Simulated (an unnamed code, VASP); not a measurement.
## Si23H4O48 in VASP and in the unnamed code

```xyz
75
Lattice="9.8316 0.0000 0.0000 -4.9158 8.5144 0.0000 0.0000 0.0000 10.8182" Properties=species:S:1:pos:R:3 pbc="T T T"
Si    2.6187    0.0083    1.7685
Si   -1.3010    2.3020    3.6317
Si    1.1100    2.0044    0.0011
Si   -2.2959    8.4953    7.1795
Si    8.4555    2.2679    9.0335
Si    1.1607    1.9456    5.4281
Si    0.1663    4.2805    1.8089
Si    6.0560    6.5358    3.6041
Si   -1.3042    6.2413   10.7820
Si    6.0521    6.5279    9.0085
Si   -1.3113    6.2633    5.3834
Si    7.5418    0.0366    1.8092
Si    3.5876    2.2741    3.5985
Si    6.0035    1.9755    0.0032
Si    7.5222    0.0105    7.2147
Si    3.5560    2.2628    9.0010
Si    6.0550    1.9907    5.4008
Si    5.0609    4.2643    1.8099
Si    1.1405    6.5592    3.5922
Si    3.6046    6.2743    0.0131
Si    5.0477    4.2535    7.2086
Si    1.1802    6.5494    8.9967
Si    3.5886    6.2623    5.4057
O    -0.3396    1.7593    4.8275
O     1.1130    3.1148    1.1890
O    -0.7587    3.7016    3.0146
O     1.6469    0.5951    0.5993
O     2.1154    2.5070    4.2338
O     3.5540    1.1785    2.3946
O    -0.3884    1.7869   10.2309
O     1.2584    2.9951    6.6710
O    -0.7751    3.6528    8.4174
O     1.6812    0.4890    5.9493
O     2.0700    2.5188    9.6062
O     3.5419    1.1618    7.8078
O    -2.8046    6.0139    4.8015
O    -1.3281    7.3940    1.1159
O    -3.2266    7.9187    2.9590
O    -0.7949    4.8520    0.6276
O    -0.3512    6.8064    4.1821
O     1.1203    5.4550    2.3964
O    -2.7995    6.0025   10.1946
O    -1.3057    7.3593    6.5885
O    -3.2443    7.9187    8.3722
O    -0.7779    4.8528    6.0088
O    -0.3357    6.7013    9.5566
O     1.3099    5.5210    7.7275
O     4.5815    1.7426    4.7729
O     5.9902    3.0897    1.1868
O     4.1085    3.6883    2.9951
O     6.5740    0.5885    0.6201
O     7.0417    2.5475    4.2342
O     8.4842    1.2054    2.4246
O     4.5170    1.7422   10.2090
O     5.9999    3.0845    6.6096
O     4.0722    3.6809    8.3860
O     6.5952    0.5883    6.0093
O     6.9573    2.4923    9.6089
O     8.4793    1.1633    7.8377
O     2.1092    6.0271    4.7849
O     3.5862    7.3948    1.1915
O     1.6874    7.9663    2.9997
O     4.1269    4.8655    0.6213
O     4.5739    6.7870    4.2190
O     6.0246    5.4119    2.4274
O     2.1163    6.0368   10.2273
O     3.5609    7.3612    6.6070
O     1.6433    7.9978    8.4195
O     4.1211    4.8526    6.0161
O     4.5724    6.7827    9.6247
O     6.0146    5.3940    7.8391
H     1.7541    4.6639    7.8469
H     0.5082    3.0321    7.3083
H     0.1014    4.9807    6.4437
H    -1.1227    3.9942    7.8083
```

Alike in both runs: task single point; functional PBE; k mesh 1 × 1 × 1; occupations gaussian, width 0.02 eV; no spin polarisation.

|  | VASP | unnamed code |
| --- | --- | --- |
| version | VASP 6.6.1 | unnamed code |
| potentials or method | VASP PAW PBE potentials, release 64 (Si, O, H) | scalar-relativistic, plane waves, PAW |
| plane-wave cutoff (eV) | 520 | 420 |
| valence electrons in the cell | 384 | 384 |

|  | VASP | unnamed code | unnamed code less VASP |
| --- | --- | --- | --- |
| gap on the k mesh at the Fermi level (eV) | 5.65 | 5.65 | +0.001 |
| least direct gap on the mesh (eV) | 5.65 | 5.65 | +0.001 |

The functional is the same, so the differences come from potentials, cutoffs and numerics.

Time and hardware:

- unnamed code: 4.7 s of wall time on 4 threads of an Intel Xeon Platinum 8488C (Sapphire Rapids), started by `dft run input.yaml --threads 4 --pin off --max-ram 16384MiB --backend cpu --events-out ev --progress --plain --runs-dir out`.

Each time is that of a single run on a shared host, so it is rough. A run may also have computed things that aren't shown. The unnamed code was a development build.
